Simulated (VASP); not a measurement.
A run of VASP 6.6.1:

File INCAR:

```
SYSTEM = AlP
PREC     = Accurate       ! precision mode
ENCUT    = 400            ! plane-wave cutoff, eV
EDIFF    = 1E-8           ! SCF threshold, eV
ISMEAR   = -1             ! smearing method
SIGMA    = 0.03           ! smearing width, eV
LREAL    = .False.        ! projectors in reciprocal space
LASPH    = .True.         ! aspherical terms in the spheres
NELM     = 120            ! most SCF steps
ALGO     = Normal         ! electronic algorithm
ISIF     = 2              ! what is computed and relaxed
LWAVE    = .False.        ! write WAVECAR
LCHARG   = .False.        ! write CHGCAR
GGA      = PE             ! functional
LEFG     = .True.       
NBANDS   = 11             ! bands
GGA_COMPAT= .False.
```

File KPOINTS:

```
Automatic mesh
0
Gamma
  12 12 12
  0 0 0
```

Contents of POSCAR:

```
AlP
1.0
    0.0000000000      2.7255000000      2.7255000000
    2.7255000000      0.0000000000      2.7255000000
    2.7255000000      2.7255000000      0.0000000000
Al P
1 1
Direct
    0.0000000000      0.0000000000      0.0000000000
    0.7500000000      0.7500000000      0.7500000000
```

Potentials or basis: VASP PAW PBE potentials, release 64 (Al, P).

Run with:

```bash
$ cat potpaw_PBE.64/Al/POTCAR potpaw_PBE.64/P/POTCAR > POTCAR
$ mpirun -np 1 vasp_std > vasp.out
```

Hardware: 1 thread of Intel Xeon 8259CL, on a shared host.

Q: How long does it take, and how much memory?

A: It took 47 s on 1 thread of Intel Xeon 8259CL, on a shared host, peak memory 0.16 GiB. Counts: scf iterations 16, k points 72.
